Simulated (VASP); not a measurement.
# PbSe (I4/mmm) in VASP: single point with HSE06

Aim: the single point of PbSe with HSE06.

All numbers are computed with VASP 6.6.1; they aren't measurements. Logs are shortened: lines on timing, memory, paths and dates and some standing lists are left out, and cuts for length are marked.

## (1) The cell of the first run

The structure is tetragonal, space group I4/mmm (No. 139). Conventional cell: a = 4.341 Å, b = 4.341 Å, c = 6.367 Å, α = 90.00°, β = 90.00°, γ = 90.00°. Within 4.0 Å of Pb (site symmetry 4/mmm) lie 6 Se at 3.07 to 3.18 Å. Se (site symmetry 4/mmm) has 6 Pb at 3.07 to 3.18 Å within 4.0 Å.

## (2) Single point, HSE06 (uniaxial z strain +3.7%)

File POSCAR:

```
PbSe
1.0
    0.0000000000      3.0696893648      3.1835748402
    3.0696893648      0.0000000000      3.1835748402
    3.0696893648      3.0696893648      0.0000000000
Pb Se
1 1
Direct
    0.0000000000      0.0000000000      0.0000000000
    0.5000000000      0.5000000000      0.5000000000
```

File INCAR.step1:

```
PREC = Accurate
ENCUT = 520
EDIFF = 1E-5
ISMEAR = 0
SIGMA = 0.01
LREAL = F
LASPH = T
NELM = 60
ALGO = Normal
ISIF = 2
LWAVE = T
LCHARG = F
GGA = PE
NBANDS = 17
KPAR = 2
```

File INCAR.step2:

```
PREC = Accurate
ENCUT = 520
EDIFF = 1E-7
ISMEAR = 0
SIGMA = 0.01
LREAL = F
LASPH = T
NELM = 60
ALGO = Normal
ISIF = 2
LWAVE = F
LCHARG = F
GGA = PE
LHFCALC = T
HFSCREEN = 0.2079
PRECFOCK = Normal
ISTART = 1
NBANDS = 17
KPAR = 2
```

File KPOINTS:

```
Automatic mesh
0
Gamma
  6 6 6
```

Potentials or basis: VASP PAW PBE potentials, release 64 (Pb_d, Se).

On the command line:

```bash
$ cat potpaw_PBE.64/Pb_d/POTCAR potpaw_PBE.64/Se/POTCAR > POTCAR
$ cp INCAR.step1 INCAR
$ mpirun -np 2 vasp_std > vasp.out
$ cp INCAR.step2 INCAR
$ mpirun -np 2 vasp_std > vasp.out
```

OUTCAR:

```text
PREC = Accurate
   ENCUT = 520
   EDIFF = 1E-7
   ISMEAR = 0
   LREAL = F
   LASPH = T
   NELM = 60
   ISIF = 2
   GGA = PE
   LHFCALC = T
   HFSCREEN = 0.2079
   PRECFOCK = Normal
   ISTART = 1

 ion  position               nearest neighbor table
   1  0.000  0.000  0.000-   2 3.07   2 3.07   2 3.07   2 3.07   2 3.18   2 3.18
   2  0.500  0.500  0.500-   1 3.07   1 3.07   1 3.07   1 3.07   1 3.18   1 3.18

  LATTYP: Found a body centered tetragonal cell.
 ALAT       =     4.3411963320
 C/A-ratio  =     1.4666808855

  Lattice vectors:

 A1 = (  -3.0696893648,   0.0000000000,   3.1835748402)
 A2 = (   3.0696893648,   0.0000000000,   3.1835748402)
 A3 = (   0.0000000000,   3.0696893648,  -3.1835748402)

Analysis of symmetry for initial positions (statically):
=====================================================================
 Subroutine PRICEL returns:
 Original cell was already a primitive cell.

 Routine SETGRP: Setting up the symmetry group for a
 body centered tetragonal supercell.

 Subroutine GETGRP returns: Found 16 space group operations
 (whereof 16 operations were pure point group operations)
 out of a pool of 16 trial point group operations.

The static configuration has the point symmetry D_4h.

Analysis of symmetry for dynamics (positions and initial velocities):
=====================================================================
 Subroutine PRICEL returns:
 Original cell was already a primitive cell.

 Routine SETGRP: Setting up the symmetry group for a
 body centered tetragonal supercell.

 Subroutine GETGRP returns: Found 16 space group operations
 (whereof 16 operations were pure point group operations)
 out of a pool of 16 trial point group operations.

The dynamic configuration has the point symmetry D_4h.

 Subroutine INISYM returns: Found 16 space group operations
 (whereof 16 operations are pure point group operations),
 and found     1 'primitive' translations

----------------------------------------------------------------------------------------

                                     Primitive cell

  volume of cell :      59.9976

  direct lattice vectors                    reciprocal lattice vectors
     0.000000000  3.069689365  3.183574840    -0.162882931  0.162882931  0.157056148
     3.069689365  0.000000000  3.183574840     0.162882931 -0.162882931  0.157056148
     3.069689365  3.069689365  0.000000000     0.162882931  0.162882931 -0.157056148

  length of vectors
     4.422458769  4.422458769  4.341196332     0.278798012  0.278798012  0.278798012

  position of ions in fractional coordinates (direct lattice)
     0.000000000  0.000000000  0.000000000
     0.500000000  0.500000000  0.500000000

  ion indices of the primitive-cell ions
   primitive index   ion index
                 1           1
                 2           2

----------------------------------------------------------------------------------------

 KPOINTS: Automatic mesh

Automatic generation of k-mesh.
 Grid dimensions read from file:
 generate k-points for:    6    6    6

 Generating k-lattice:

  Cartesian coordinates                     Fractional coordinates (reciprocal lattice)
    -0.027147155  0.027147155  0.026176025     0.166666667  0.000000000  0.000000000
     0.027147155 -0.027147155  0.026176025     0.000000000  0.166666667  0.000000000
     0.027147155  0.027147155 -0.026176025     0.000000000  0.000000000  0.166666667

  Length of vectors
     0.046466335  0.046466335  0.046466335

  Shift w.r.t. Gamma in fractional coordinates (k-lattice)
     0.000000000  0.000000000  0.000000000

 Subroutine IBZKPT returns following result:
 ===========================================

 Found     30 irreducible k-points:

 Following reciprocal coordinates:
            Coordinates               Weight
  0.000000  0.000000  0.000000      1.000000
  0.166667  0.000000  0.000000      8.000000
  0.333333  0.000000  0.000000      8.000000
  0.500000 -0.000000  0.000000      4.000000
  0.166667  0.166667  0.000000      2.000000
  0.333333  0.166667  0.000000      8.000000
[... 16 lines left out ...]
  0.333333  0.000000  0.333333      4.000000
  0.500000 -0.000000  0.333333     16.000000
 [... further k-points ...]
   k-points           NKPTS =     30   k-points in BZ     NKDIM =    216   number of bands    NBANDS=     17
   number of dos      NEDOS =    301   number of ions     NIONS =      2
   total plane-waves  NPLWV =  41472
   dimension x,y,z NGX =    36 NGY =   36 NGZ =   32
   dimension x,y,z NGXF=    72 NGYF=   72 NGZF=   64
   ions per type =               1   1
   NGX,Y,Z   is equivalent  to a cutoff of  13.53, 13.53, 12.25 a.u.
   NGXF,Y,Z  is equivalent  to a cutoff of  27.07, 27.07, 24.51 a.u.
 SYSTEM =  unknown system
   PREC   = accura    normal or accurate (medium, high low for compatibility)
   ISTART =      1    job   : 0-new  1-cont  2-samecut
   ICHARG =      0    charge: 1-file 2-atom 10-const
   ISPIN  =      1    spin polarized calculation?
   LNONCOLLINEAR =      F non collinear calculations
   LSORBIT =      F    spin-orbit coupling
   LASPH  =      T    aspherical Exc in radial PAW
   ENCUT  =  520.0 eV  38.22 Ry    6.18 a.u.   8.22  8.22  8.07*2*pi/ulx,y,z
   NELM   =     60;   NELMIN=  2; NELMDL=  0     # of ELM steps
   EDIFF  = 0.1E-06   stopping-criterion for ELM
   LREAL  =      F    real-space projection
   EDIFFG = 0.1E-05   stopping-criterion for IOM
   NSW    =      0    number of steps for IOM
   IBRION =     -1    ionic relax: 0-MD 1-quasi-New 2-CG
   NFREE  =      0    steps in history (QN), initial steepest desc. (CG)
   ISIF   =      2    stress and relaxation
   ISYM   =      3    0-nonsym 1-usesym 2-fastsym
   POTIM  = 0.5000    time-step for ionic-motion
   TEBEG  =    0.0;   TEEND  =   0.0 temperature during run
   PSTRESS=    0.0 pullay stress
   NELECT =      20.0000    total number of electrons
   NUPDOWN=      -1.0000    fix difference up-down
   EMIN   =  10.00;   EMAX   =-10.00  energy-range for DOS
   EFERMI =   0.00;   METHOD = LEGACY
   ISMEAR =     0;   SIGMA  =   0.01  broadening in eV -4-tet -1-fermi 0-gaus
   EFERMI_NEDOS =   21; number of points for ismear=-14 and -15
   IALGO  =     38    algorithm
   IMIX   =      1    mixing-type and parameters
     AMIX     =   0.40;   BMIX     =  1.00
     AMIX_MAG =   1.60;   BMIX_MAG =  1.00
  volume/ion in A,a.u.               =      30.00       202.44
  Fermi-wavevector in a.u.,A,eV,Ry     =   1.135116  2.145058 17.530944  1.288488
  Thomas-Fermi vector in A             =   2.271820
   LORBIT       =      0    0 simple, 1 ext, 2 COOP (PROOUT), +10 PAW based schemes
   GGA     = PE    functional components
   LHFCALC =     T    Hartree Fock is set to
   PRECFOCK=normal    Normal, Fast or Accurate (Low or Medium for compatibility)
   ENCUT4O =  -1.0   cutoff for four orbital integrals eV
   NKREDX  =     1    reduce k-point grid by
   NKREDY  =     1    reduce k-point grid by
   NKREDZ  =     1    reduce k-point grid by
   AEXX    =    0.2500 exact exchange contribution
   HFSCREEN=    0.2079 screening length (either q_TF or 0.3 A-1)
   HFSCREENC=   0.2079 screening length for correlation (either q_TF or 0.3 A-1)
   ENCUTFOCK=  -1.0 apply spherical cutoff to Coloumb kernel
   IVDW    =     0    specifies the selected vdW correction
   LEPSILON=     F    determine dielectric tensor
   LRPA    =     F    only Hartree local field effects (RPA)
 non-spin polarized calculation
 Gauss-broadening in eV      SIGMA  =   0.01
  energy-cutoff  :      520.00
  volume of cell :       60.00
 maximum number of plane-waves:      1628
 NGX is ok and might be reduce to    36

 number of electron      20.0000001 magnetization

 Free energy of the ion-electron system (eV)
  ---------------------------------------------------
  ext. energy  EPLUGINS =         0.00000000
  ---------------------------------------------------
  free energy    TOTEN  =        -9.71797152 eV

  energy without entropy =       -9.71797152  energy(sigma->0) =       -9.71797152

 E-fermi :   4.3451     XC(G=0):  -7.7644

 val. band max:        4.2168653674   @ k =   0.5000  -0.0000   0.0000
 cond. band min:       5.0499928792   @ k =   0.5000  -0.0000   0.0000
 fundamental gap:      0.8331275118
 Fermi energy:         4.3451178239

 k-point     1 :       0.0000    0.0000    0.0000
  band No.  band energies     occupation
      1     -14.3467      2.00000
      2     -14.3344      2.00000
      3     -14.3344      2.00000
      4     -14.3217      2.00000
      5     -14.3212      2.00000
      6     -10.4080      2.00000
[... 9 lines left out ...]
     16      11.5638      0.00000
     17      12.7941      0.00000

 k-point     2 :       0.1667    0.0000    0.0000
  band No.  band energies     occupation
      1     -14.3500      2.00000
      2     -14.3329      2.00000
      3     -14.3328      2.00000
      4     -14.3239      2.00000
      5     -14.3161      2.00000
      6     -10.1976      2.00000
[... 9 lines left out ...]
     16      12.1275      0.00000
     17      14.4607      0.00000

 k-point     3 :       0.3333    0.0000    0.0000
  band No.  band energies     occupation
      1     -14.3589      2.00000
      2     -14.3436      2.00000
      3     -14.3308      2.00000
      4     -14.3143      2.00000
      5     -14.3027      2.00000
      6      -9.6822      2.00000
[... 9 lines left out ...]
     16      13.6192      0.00000
     17      16.6248      0.00000

 k-point     4 :       0.5000   -0.0000    0.0000
  band No.  band energies     occupation
      1     -14.3636      2.00000
      2     -14.3500      2.00000
      3     -14.3301      2.00000
      4     -14.3085      2.00000
      5     -14.2954      2.00000
      6      -9.3440      2.00000
[... 9 lines left out ...]
     16      15.1889      0.00000
     17      15.4822      0.00000
[... 343 lines left out ...]
      1     -14.4221      2.00000
      2     -14.3234      2.00000
      3     -14.3208      2.00000
      4     -14.3135      2.00000
      5     -14.3008      2.00000
      6      -9.0450      2.00000
[... 9 lines left out ...]
     16      16.6399      0.00000
     17      17.6544      0.00000

 k-point    23 :       0.3333    0.0000    0.3333
  band No.  band energies     occupation
      1     -14.4027      2.00000
      2     -14.3461      2.00000
      3     -14.3277      2.00000
      4     -14.3105      2.00000
      5     -14.2886      2.00000
      6      -9.3847      2.00000
[... 9 lines left out ...]
     16      15.5890      0.00000
     17      16.3139      0.00000

 k-point    24 :       0.5000   -0.0000    0.3333
  band No.  band energies     occupation
      1     -14.4184      2.00000
      2     -14.3432      2.00000
      3     -14.3314      2.00000
      4     -14.3067      2.00000
      5     -14.2833      2.00000
      6      -9.0475      2.00000
[... 9 lines left out ...]
     16      16.4386      0.00000
     17      16.6165      0.00000

 [... further k-points ...]

------------------------ aborting loop because EDIFF is reached ----------------------------------------

  FORCE on cell =-STRESS in cart. coord.  units (eV):
  Direction    XX          YY          ZZ          XY          YZ          ZX
  --------------------------------------------------------------------------------------
  -------------------------------------------------------------------------------------
  Total        0.0780408      0.0780408     -1.2172305      0.0000000     -0.0000000      0.0000000
  in kB        2.0840023      2.0840023    -32.5049485      0.0000000     -0.0000000      0.0000000
  external PRESSURE =      -9.4456480 kB  Pullay stress =       0.0000000 kB

 VOLUME and BASIS-vectors are now :
 -----------------------------------------------------------------------------
  energy-cutoff  :      520.00
  volume of cell :       60.00
      direct lattice vectors                 reciprocal lattice vectors
     0.000000000  3.069689365  3.183574840    -0.162882931  0.162882931  0.157056148
     3.069689365  0.000000000  3.183574840     0.162882931 -0.162882931  0.157056148
     3.069689365  3.069689365  0.000000000     0.162882931  0.162882931 -0.157056148

 POSITION                                       TOTAL-FORCE (eV/Angst)
 -----------------------------------------------------------------------------------
      0.00000      0.00000      0.00000         0.000000      0.000000      0.000000
      3.06969      3.06969      3.18357         0.000000      0.000000     -0.000000
 -----------------------------------------------------------------------------------
    total drift:                                0.000005     -0.000003     -0.000023

  FREE ENERGIE OF THE ION-ELECTRON SYSTEM (eV)
  ---------------------------------------------------
  free  energy   TOTEN  =        -9.7179715213 eV

  energy  without entropy=       -9.7179715213  energy(sigma->0) =       -9.71797152
```

It took 1.8 h on 2 MPI ranks of Intel Xeon Platinum 8259CL at 2.50GHz (Skylake/Cascade Lake), shared host; peak memory 0.34 GiB.

What came out:

| Property | Result |
| --- | --- |
| Free energy | -9.7180 eV |
| Pressure | -0.9 GPa |
| Band gap on the k mesh | 0.83 eV |

Levels at points of the mesh, in eV from the valence-band top:
```csv
k point,band 7,band 8,band 9,band 10,band 11,band 12,band 13,band 14
"(0.00, 0.00, 0.00)",-6.71,-2.08,-2.08,-1.75,4.87,5.67,5.67,7.12
"(0.50, 0.00, 0.00)",-9.33,-1.62,-1.53,0.00,0.83,2.20,2.37,9.27
"(0.50, 0.50, 0.00)",-7.69,-5.12,-3.32,-3.32,4.46,6.43,6.43,6.43
"(0.50, 0.00, 0.50)",-7.86,-5.22,-3.59,-3.18,4.33,5.82,6.66,6.89
```

Caveat: the cell differs from its parent crystal (uniaxial z strain +3.7%); the PAW data sets were made with another functional, which shifts forces and pressure a little; spin-orbit coupling is left out, which moves the levels of the heavy elements. A k mesh can miss the band edges.
